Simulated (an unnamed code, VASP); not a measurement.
**Two plane-wave programs on Mg2SO**

Contents of POSCAR:

```
Mg2SO
1.0
    3.6271708443      0.0000000000      0.0000000000
   -1.8135854222      3.1412220951      0.0000000000
    0.0000000000      0.0000000000      5.9229709311
O S Mg
1 1 2
Direct
    0.6666666667      0.3333333333     -0.0001401517
    0.3333333333      0.6666666667      0.4966184829
    0.6666666667      0.3333333333      0.6701691253
    0.3333333333      0.6666666667      0.0833525435
```

INCAR.step1

```
SYSTEM = Mg2SO
ALGO = Normal ; EDIFF = 1E-5
ENCUT = 520 ; GGA = PE
ISIF = 2 ; ISMEAR = 0
LASPH = .TRUE. ; LCHARG = .FALSE.
LREAL = .FALSE. ; LWAVE = .TRUE.
NBANDS = 16 ; NELM = 100
PREC = Accurate ; SIGMA = 0.01
```

INCAR.step2

```
SYSTEM = Mg2SO
AEXX = 0.25 ; ALGO = Normal
EDIFF = 1E-6 ; ENCUT = 520
GGA = PE ; ISIF = 2
ISMEAR = 0 ; ISTART = 1
LASPH = .TRUE. ; LCHARG = .FALSE.
LHFCALC = .TRUE. ; LREAL = .FALSE.
LWAVE = .FALSE. ; NBANDS = 16
NELM = 100 ; PREC = Accurate
PRECFOCK = Normal ; SIGMA = 0.01
```

Contents of KPOINTS:

```
k-points
0
G
  6 6 4
  0 0 0
```

Input for the unnamed code:

```yaml
crystal:
  lattice:
    - [3.6271708443, 0.0, 0.0]
    - [-1.8135854222, 3.1412220951, 0.0]
    - [0.0, 0.0, 5.9229709311]
  atoms:
    - { symbol: O, position: [0.6666666667, 0.3333333333, -0.0001401517] }
    - { symbol: S, position: [0.3333333333, 0.6666666667, 0.4966184829] }
    - { symbol: Mg, position: [0.6666666667, 0.3333333333, 0.6701691253] }
    - { symbol: Mg, position: [0.3333333333, 0.6666666667, 0.0833525435] }
kpoints:
  mp_grid: { grid: [6, 6, 4] }
  band_path:
    path:
      - [0.0, 0.0, 0.0]
      - [0.5, 0.0, 0.0]
      - [0.3333333333, 0.3333333333, 0.0]
      - [0.0, 0.0, 0.5]
      - [0.5, 0.0, 0.5]
      - [0.3333333333, 0.3333333333, 0.5]
    npoints: 1
hamiltonian:
  xc: pbe0
scf:
  occupations: { method: fixed }
  n_extra_bands: 5
output:
  forces: true
  stress: true
  eigenvalues: true
```

Alike in both runs: task single point; functional PBE0; k mesh 6 × 6 × 4; no spin polarisation.

```csv
,VASP,unnamed code
version,VASP 6.6.1,unnamed code
potentials or method,"VASP PAW PBE potentials, release 64 (O, S, Mg)","plane waves, PAW"
plane-wave cutoff (eV),520,420
occupations,"gaussian, width 0.01 eV",fixed
valence electrons in the cell,16,32
```

```csv
,VASP,unnamed code,unnamed code less VASP
gap on the k mesh at the Fermi level (eV),3.34,3.35,+0.011
pressure (GPa),-0.3,-0.1,+0.22
"traceless stress, the component that is largest in VASP (GPa)",0.15,0.07,-0.073
rms of the force components (eV/Å),0.006,0.014,+0.0072
```

Atom by atom the forces differ by 0.008 eV/Å (rms over components). VASP's potentials hold 16 valence electrons a cell and the unnamed code's 32, so a difference there can come from the potentials and not from the codes. The unnamed code's warnings: stress exchange threshold loose, stress scf threshold loose.
